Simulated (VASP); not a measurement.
# NaF (Fm-3m) in VASP: further runs

The runs below take NaF through single point, with PBE.

Everything below comes from runs of VASP 6.6.1. Logs are shortened: lines on timing, memory, paths and dates and some standing lists are left out, and cuts for length are marked.

## Step 1: The cell of the first run

Symmetry: Fm-3m, No. 225, cubic system. The conventional cell has a = 4.594 Å, b = 4.594 Å, c = 4.594 Å, α = 90.00°, β = 90.00°, γ = 90.00°. Within 3.0 Å of Na (site symmetry m-3m) lie 6 F at 2.30 Å. Within 3.0 Å of F (site symmetry m-3m) lie 6 Na at 2.30 Å.

## Step 2: Single point, PBE

Contents of INCAR:

```
PREC = Accurate ; ENCUT = 600
EDIFF = 1E-6 ; ISMEAR = 1
SIGMA = 0.001 ; LREAL = F
LASPH = T ; NELM = 120
ALGO = Normal ; ISIF = 2
LWAVE = F ; LCHARG = T
GGA = PE ; LELF = T
LVHAR = T ; NBANDS = 14
GGA_COMPAT = F
```

Contents of KPOINTS:

```
regular mesh
0
Gamma
  6 6 6
```

Contents of POSCAR:

```
NaF
1.0
    0.0000000000      2.2971680881      2.2971680881
    2.2971680881      0.0000000000      2.2971680881
    2.2971680881      2.2971680881      0.0000000000
Na F
1 1
Direct
    0.0000000000      0.0000000000      0.0000000000
    0.5000000000      0.5000000000      0.5000000000
```

Potentials or basis: VASP PAW PBE potentials, release 64 (Na_pv, F).

Launch:

```sh
> cat potpaw_PBE.64/Na_pv/POTCAR potpaw_PBE.64/F/POTCAR > POTCAR
> mpirun -np 1 vasp_std > vasp.out
```

OUTCAR:

```text
PREC = Accurate
   ENCUT = 600
   EDIFF = 1E-6
   ISMEAR = 1
   LREAL = F
   LASPH = T
   NELM = 120
   ISIF = 2
   GGA = PE

 ion  position               nearest neighbor table
   1  0.000  0.000  0.000-   2 2.30   2 2.30   2 2.30   2 2.30   2 2.30   2 2.30
   2  0.500  0.500  0.500-   1 2.30   1 2.30   1 2.30   1 2.30   1 2.30   1 2.30

  LATTYP: Found a face centered cubic cell.
 ALAT       =     4.5943361762

  Lattice vectors:

 A1 = (   0.0000000000,   2.2971680881,   2.2971680881)
 A2 = (   2.2971680881,   0.0000000000,   2.2971680881)
 A3 = (   2.2971680881,   2.2971680881,   0.0000000000)

Analysis of symmetry for initial positions (statically):
=====================================================================
 Subroutine PRICEL returns:
 Original cell was already a primitive cell.

 Routine SETGRP: Setting up the symmetry group for a
 face centered cubic supercell.

 Subroutine GETGRP returns: Found 48 space group operations
 (whereof 48 operations were pure point group operations)
 out of a pool of 48 trial point group operations.

The static configuration has the point symmetry O_h .

Analysis of symmetry for dynamics (positions and initial velocities):
=====================================================================
 Subroutine PRICEL returns:
 Original cell was already a primitive cell.

 Routine SETGRP: Setting up the symmetry group for a
 face centered cubic supercell.

 Subroutine GETGRP returns: Found 48 space group operations
 (whereof 48 operations were pure point group operations)
 out of a pool of 48 trial point group operations.

The dynamic configuration has the point symmetry O_h .

 Subroutine INISYM returns: Found 48 space group operations
 (whereof 48 operations are pure point group operations),
 and found     1 'primitive' translations

----------------------------------------------------------------------------------------

                                     Primitive cell

  volume of cell :      24.2442

  direct lattice vectors                    reciprocal lattice vectors
     0.000000000  2.297168088  2.297168088    -0.217659301  0.217659301  0.217659301
     2.297168088  0.000000000  2.297168088     0.217659301 -0.217659301  0.217659301
     2.297168088  2.297168088  0.000000000     0.217659301  0.217659301 -0.217659301

  length of vectors
     3.248686265  3.248686265  3.248686265     0.376996968  0.376996968  0.376996968

  position of ions in fractional coordinates (direct lattice)
     0.000000000  0.000000000  0.000000000
     0.500000000  0.500000000  0.500000000

  ion indices of the primitive-cell ions
   primitive index   ion index
                 1           1
                 2           2

----------------------------------------------------------------------------------------

 KPOINTS: regular mesh

Automatic generation of k-mesh.
 Grid dimensions read from file:
 generate k-points for:    6    6    6

 Generating k-lattice:

  Cartesian coordinates                     Fractional coordinates (reciprocal lattice)
    -0.036276550  0.036276550  0.036276550     0.166666667  0.000000000  0.000000000
     0.036276550 -0.036276550  0.036276550     0.000000000  0.166666667  0.000000000
     0.036276550  0.036276550 -0.036276550     0.000000000  0.000000000  0.166666667

  Length of vectors
     0.062832828  0.062832828  0.062832828

  Shift w.r.t. Gamma in fractional coordinates (k-lattice)
     0.000000000  0.000000000  0.000000000

 Subroutine IBZKPT returns following result:
 ===========================================

 Found     16 irreducible k-points:

 Following reciprocal coordinates:
            Coordinates               Weight
  0.000000  0.000000  0.000000      1.000000
  0.166667  0.000000  0.000000      8.000000
  0.333333  0.000000  0.000000      8.000000
  0.500000  0.000000  0.000000      4.000000
  0.166667  0.166667  0.000000      6.000000
  0.333333  0.166667  0.000000     24.000000
[... 8 lines left out ...]
 -0.333333  0.333333  0.166667     24.000000
 -0.333333  0.500000  0.166667     12.000000
   k-points           NKPTS =     16   k-points in BZ     NKDIM =     16   number of bands    NBANDS=     14
   number of dos      NEDOS =    301   number of ions     NIONS =      2
   total plane-waves  NPLWV =  21952
   dimension x,y,z NGX =    28 NGY =   28 NGZ =   28
   dimension x,y,z NGXF=    56 NGYF=   56 NGZF=   56
   ions per type =               1   1
   NGX,Y,Z   is equivalent  to a cutoff of  14.33, 14.33, 14.33 a.u.
   NGXF,Y,Z  is equivalent  to a cutoff of  28.66, 28.66, 28.66 a.u.
 SYSTEM =  unknown system
   PREC   = accura    normal or accurate (medium, high low for compatibility)
   ISTART =      0    job   : 0-new  1-cont  2-samecut
   ICHARG =      2    charge: 1-file 2-atom 10-const
   ISPIN  =      1    spin polarized calculation?
   LNONCOLLINEAR =      F non collinear calculations
   LSORBIT =      F    spin-orbit coupling
   LASPH  =      T    aspherical Exc in radial PAW
   ENCUT  =  600.0 eV  44.10 Ry    6.64 a.u.   6.49  6.49  6.49*2*pi/ulx,y,z
   NELM   =    120;   NELMIN=  2; NELMDL= -5     # of ELM steps
   EDIFF  = 0.1E-05   stopping-criterion for ELM
   LREAL  =      F    real-space projection
   EDIFFG = 0.1E-04   stopping-criterion for IOM
   NSW    =      0    number of steps for IOM
   IBRION =     -1    ionic relax: 0-MD 1-quasi-New 2-CG
   NFREE  =      0    steps in history (QN), initial steepest desc. (CG)
   ISIF   =      2    stress and relaxation
   ISYM   =      2    0-nonsym 1-usesym 2-fastsym
   POTIM  = 0.5000    time-step for ionic-motion
   TEBEG  =    0.0;   TEEND  =   0.0 temperature during run
   PSTRESS=    0.0 pullay stress
   NELECT =      14.0000    total number of electrons
   NUPDOWN=      -1.0000    fix difference up-down
   EMIN   =  10.00;   EMAX   =-10.00  energy-range for DOS
   EFERMI =   0.00;   METHOD = LEGACY
   ISMEAR =     1;   SIGMA  =   0.00  broadening in eV -4-tet -1-fermi 0-gaus
   EFERMI_NEDOS =   21; number of points for ismear=-14 and -15
   IALGO  =     38    algorithm
   IMIX   =      4    mixing-type and parameters
     AMIX     =   0.40;   BMIX     =  1.00
     AMIX_MAG =   1.60;   BMIX_MAG =  1.00
  volume/ion in A,a.u.               =      12.12        81.80
  Fermi-wavevector in a.u.,A,eV,Ry     =   1.363269  2.576204 25.286442  1.858501
  Thomas-Fermi vector in A             =   2.489686
   LORBIT       =      0    0 simple, 1 ext, 2 COOP (PROOUT), +10 PAW based schemes
   GGA     = PE    functional components
   LHFCALC =     F    Hartree Fock is set to
   AEXX    =    0.0000 exact exchange contribution
   IVDW    =     0    specifies the selected vdW correction
   LEPSILON=     F    determine dielectric tensor
   LRPA    =     F    only Hartree local field effects (RPA)
 non-spin polarized calculation
 Methfessel and Paxton  Order N= 1 SIGMA  =   0.00
  energy-cutoff  :      600.00
  volume of cell :       24.24
 maximum number of plane-waves:       869
 NGX is ok and might be reduce to    28

 number of electron      14.0000002 magnetization

 Free energy of the ion-electron system (eV)
  ---------------------------------------------------
  ext. energy  EPLUGINS =         0.00000000
  ---------------------------------------------------
  free energy    TOTEN  =        -8.55138713 eV

  energy without entropy =       -8.55138713  energy(sigma->0) =       -8.55138713

 E-fermi :  -1.9393     XC(G=0):  -9.2786

 val. band max:       -1.9728445053   @ k =   0.0000   0.0000   0.0000
 cond. band min:       4.4705018160   @ k =   0.0000   0.0000   0.0000
 fundamental gap:      6.4433463213
 Fermi energy:        -1.9393169340

 k-point     1 :       0.0000    0.0000    0.0000
  band No.  band energies     occupation
      1     -21.1904      2.00000
      2     -20.8409      2.00000
      3     -20.8409      2.00000
      4     -20.8409      2.00000
      5      -1.9728      2.00000
      6      -1.9728      2.00000
      7      -1.9728      2.00000
      8       4.4705      0.00000
      9      17.1910      0.00000
     10      17.1910      0.00000
     11      17.1910      0.00000
     12      20.1095      0.00000
     13      22.3142      0.00000
     14      22.3142      0.00000

 k-point     2 :       0.1667    0.0000    0.0000
  band No.  band energies     occupation
      1     -21.4504      2.00000
      2     -20.8441      2.00000
      3     -20.8441      2.00000
      4     -20.5438      2.00000
      5      -2.4737      2.00000
      6      -2.0405      2.00000
      7      -2.0405      2.00000
      8       5.4138      0.00000
      9      14.7031      0.00000
     10      17.6131      0.00000
     11      17.6131      0.00000
     12      21.4932      0.00000
     13      21.4932      0.00000
     14      22.6236      0.00000

 k-point     3 :       0.3333    0.0000    0.0000
  band No.  band energies     occupation
      1     -21.7081      2.00000
      2     -20.8506      2.00000
      3     -20.8506      2.00000
      4     -20.2107      2.00000
      5      -3.2751      2.00000
      6      -2.1743      2.00000
      7      -2.1743      2.00000
      8       7.4221      0.00000
      9      12.2008      0.00000
     10      18.2879      0.00000
     11      18.2879      0.00000
     12      21.0162      0.00000
     13      21.0162      0.00000
     14      22.4730      0.00000
[... 188 lines left out ...]
 k-point    15 :      -0.3333    0.3333    0.1667
  band No.  band energies     occupation
      1     -21.5218      2.00000
      2     -20.9231      2.00000
      3     -20.8974      2.00000
      4     -20.3095      2.00000
      5      -3.1424      2.00000
      6      -2.7240      2.00000
      7      -2.4011      2.00000
      8      10.6094      0.00000
      9      11.1343      0.00000
     10      14.4618      0.00000
     11      16.3376      0.00000
     12      20.9838      0.00000
     13      21.6936      0.00000
     14      26.3506      0.00000

 k-point    16 :      -0.3333    0.5000    0.1667
  band No.  band energies     occupation
      1     -21.3199      2.00000
      2     -20.9699      2.00000
      3     -20.9223      2.00000
      4     -20.4710      2.00000
      5      -3.0852      2.00000
      6      -2.6402      2.00000
      7      -2.5228      2.00000
      8      11.4113      0.00000
      9      11.4276      0.00000
     10      12.8923      0.00000
     11      16.0628      0.00000
     12      19.8163      0.00000
     13      24.4130      0.00000
     14      24.4799      0.00000

------------------------ aborting loop because EDIFF is reached ----------------------------------------

  FORCE on cell =-STRESS in cart. coord.  units (eV):
  Direction    XX          YY          ZZ          XY          YZ          ZX
  --------------------------------------------------------------------------------------
  -------------------------------------------------------------------------------------
  Total        0.5140836      0.5140836      0.5140836     -0.0000000      0.0000000      0.0000000
  in kB       33.9731633     33.9731633     33.9731633     -0.0000000      0.0000000      0.0000000
  external PRESSURE =      33.9731633 kB  Pullay stress =       0.0000000 kB

 VOLUME and BASIS-vectors are now :
 -----------------------------------------------------------------------------
  energy-cutoff  :      600.00
  volume of cell :       24.24
      direct lattice vectors                 reciprocal lattice vectors
     0.000000000  2.297168088  2.297168088    -0.217659301  0.217659301  0.217659301
     2.297168088  0.000000000  2.297168088     0.217659301 -0.217659301  0.217659301
     2.297168088  2.297168088  0.000000000     0.217659301  0.217659301 -0.217659301

 POSITION                                       TOTAL-FORCE (eV/Angst)
 -----------------------------------------------------------------------------------
      0.00000      0.00000      0.00000         0.000000      0.000000     -0.000000
      2.29717      2.29717      2.29717        -0.000000     -0.000000      0.000000
 -----------------------------------------------------------------------------------
    total drift:                                0.000000      0.000000      0.000000

  FREE ENERGIE OF THE ION-ELECTRON SYSTEM (eV)
  ---------------------------------------------------
  free  energy   TOTEN  =        -8.5513871301 eV

  energy  without entropy=       -8.5513871301  energy(sigma->0) =       -8.55138713
```

It took 6 s on 1 thread of Intel Xeon 8481C, shared host; peak memory 0.15 GiB.

What came out:

| Property | Result |
| --- | --- |
| Free energy | -8.5514 eV |
| Pressure | 3.4 GPa |
| Band gap on the k mesh | 6.44 eV |

Levels at points of the mesh, in eV from the valence-band top:
```csv
k point,band 5,band 6,band 7,band 8,band 9,band 10
"(0.00, 0.00, 0.00)",0.00,0.00,0.00,6.44,19.16,19.16
"(0.50, 0.00, 0.00)",-1.64,-0.27,-0.27,10.95,12.69,20.40
"(0.50, 0.50, 0.00)",-1.31,-0.42,-0.42,13.37,13.40,13.87
```

Caveat: the cell stands under pressure.

## Step 3: Single point, PBE

Contents of INCAR:

```
ALGO = Normal
EDIFF = 1E-6
ENCUT = 600
GGA = PE
GGA_COMPAT = F
ISIF = 2
ISMEAR = 0
LASPH = T
LCHARG = F
LREAL = F
LWAVE = F
NBANDS = 14
NELM = 120
PREC = Accurate
SIGMA = 0.5
```

Contents of KPOINTS:

```
k-points
0
Gamma
  6 6 6
```

POSCAR is that of step 2.

Potentials or basis: VASP PAW PBE potentials, release 64 (Na_pv, F).

Launch:

```sh
> cat potpaw_PBE.64/Na_pv/POTCAR potpaw_PBE.64/F/POTCAR > POTCAR
> mpirun -np 1 vasp_std > vasp.out
```

Run time: 7.7 s. Hardware: 1 thread of Intel Xeon (Emerald Rapids), shared host; peak memory 0.15 GiB.

Results (log left out):

```
Free energy            : -8.5514 eV
Pressure               : 3.4 GPa
Band gap on the k mesh : 6.44 eV
```

Levels at points of the mesh, in eV from the valence-band top:
| k point | band 4 | band 5 | band 6 | band 7 | band 8 | band 9 | band 10 | band 11 |
| --- | --- | --- | --- | --- | --- | --- | --- | --- |
| (0.00, 0.00, 0.00) | -18.87 | 0.00 | 0.00 | 0.00 | 6.44 | 19.16 | 19.16 | 19.16 |
| (0.50, 0.00, 0.00) | -18.11 | -1.64 | -0.27 | -0.27 | 10.95 | 12.69 | 20.40 | 20.40 |
| (0.50, 0.50, 0.00) | -18.93 | -1.31 | -0.42 | -0.42 | 13.37 | 13.40 | 13.87 | 20.11 |

Caveat: the cell stands under pressure; so wide a smearing shifts energies and pressures.

## Step 4: Single point, PBE

Contents of INCAR:

```
  PREC = Accurate
  ENCUT = 600
  EDIFF = 1E-6
  ISMEAR = 1
  SIGMA = 0.05
  LREAL = F
  LASPH = T
  NELM = 120
  ALGO = Normal
  ISIF = 2
  LWAVE = F
  LCHARG = F
  GGA = PE
  NBANDS = 14
  GGA_COMPAT = F
```

Contents of KPOINTS:

```
regular mesh
0
Gamma
  6 6 6
```

POSCAR is that of step 3.

Launch:

```sh
> cat potpaw_PBE.64/Na_pv/POTCAR potpaw_PBE.64/F/POTCAR > POTCAR
> mpirun -np 1 vasp_std > vasp.out
```

Wall time 7.8 s (1 thread of Intel Xeon (Emerald Rapids), shared host); peak memory 0.15 GiB.

The run converged. Its results:

* Free energy: -8.5513 eV
* Pressure: 3.4 GPa
* Band gap on the k mesh: 6.44 eV

Levels at points of the mesh, in eV from the valence-band top:
| k point | band 5 | band 6 | band 7 | band 8 | band 9 | band 10 |
| --- | --- | --- | --- | --- | --- | --- |
| (0.00, 0.00, 0.00) | 0.00 | 0.00 | 0.00 | 6.44 | 19.16 | 19.16 |
| (0.50, 0.00, 0.00) | -1.64 | -0.27 | -0.27 | 10.95 | 12.69 | 20.40 |
| (0.50, 0.50, 0.00) | -1.31 | -0.42 | -0.42 | 13.37 | 13.40 | 13.87 |

Caveat: the cell stands under pressure.

## Step 5: The runs side by side

| smearing | gap on the mesh (eV) | pressure (GPa) |
| --- | --- | --- |
| methfessel-paxton 0.001 eV | 6.44 | 3.4 |
| gaussian 0.5 eV | 6.44 | 3.4 |
| methfessel-paxton 0.05 eV | 6.44 | 3.4 |

Alike in all rows: task single point; level PBE; potentials or basis VASP PAW PBE potentials, release 64 (Na_pv, F); no spin polarisation; cell as given; k mesh 6 × 6 × 6; cutoff (eV) 600.

Caveats: the cell stands under pressure; so wide a smearing shifts energies and pressures (at least some runs).

Total energies depend on the potentials used, so only differences within one code and one set of settings carry meaning.
